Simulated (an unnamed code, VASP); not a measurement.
P in VASP and in the unnamed code

```
P
1.0
     3.28373    0.00000    0.00000
     0.00000   34.85703    0.00000
     0.00000    0.00000    4.53944
P
4
Cartesian
  0.0000 33.8204 2.6880
  0.0000 1.0366 1.8514
  1.6419 1.0366 0.4183
  1.6419 33.8204 4.1211
```

Change from the starting cell: strain -0.0200 x Voigt [0, 0, 1, 0, 0, 0], atoms carried along.

Alike in both runs: task single point; functional PBEsol; k mesh 8 × 1 × 6; occupations gaussian, width 0.05 eV; no spin polarisation.

|  | VASP | unnamed code |
| --- | --- | --- |
| version | VASP 6.6.1 | unnamed code |
| potentials or method | VASP PAW PBE potentials, release 64 (P) | scalar-relativistic, plane waves, PAW |
| plane-wave cutoff (eV) | 520 | 420 |
| valence electrons in the cell | 20 | 20 |

|  | VASP | unnamed code | unnamed code less VASP |
| --- | --- | --- | --- |
| gap on the k mesh at the Fermi level (eV) | 0.78 | 0.77 | -0.012 |
| least direct gap on the mesh (eV) | 0.78 | 0.77 | -0.012 |
| rms of the force components (eV/Å) | 0.329 | 0.338 | +0.0086 |

VASP's potentials were made for PBE, not for PBEsol. Atom by atom the forces differ by 0.011 eV/Å (rms over components).

Time and hardware:

|  | VASP | unnamed code |
| --- | --- | --- |
| wall time | not given | 9.8 s |
| run on | 1 core | 1 thread |
| processor | Intel Xeon 6975P-C (Granite Rapids) | Arm Neoverse V1 |
| launch command | `mpirun -np 1 vasp_std > vasp.out` | `dft run input.yaml --threads 1 --pin off --max-ram 2560MiB --backend cpu --events-out ev --progress --plain --runs-dir out` |

Each run was timed once on a shared host, so it is rough. A time includes anything else that the run computed. The unnamed code was a development build.
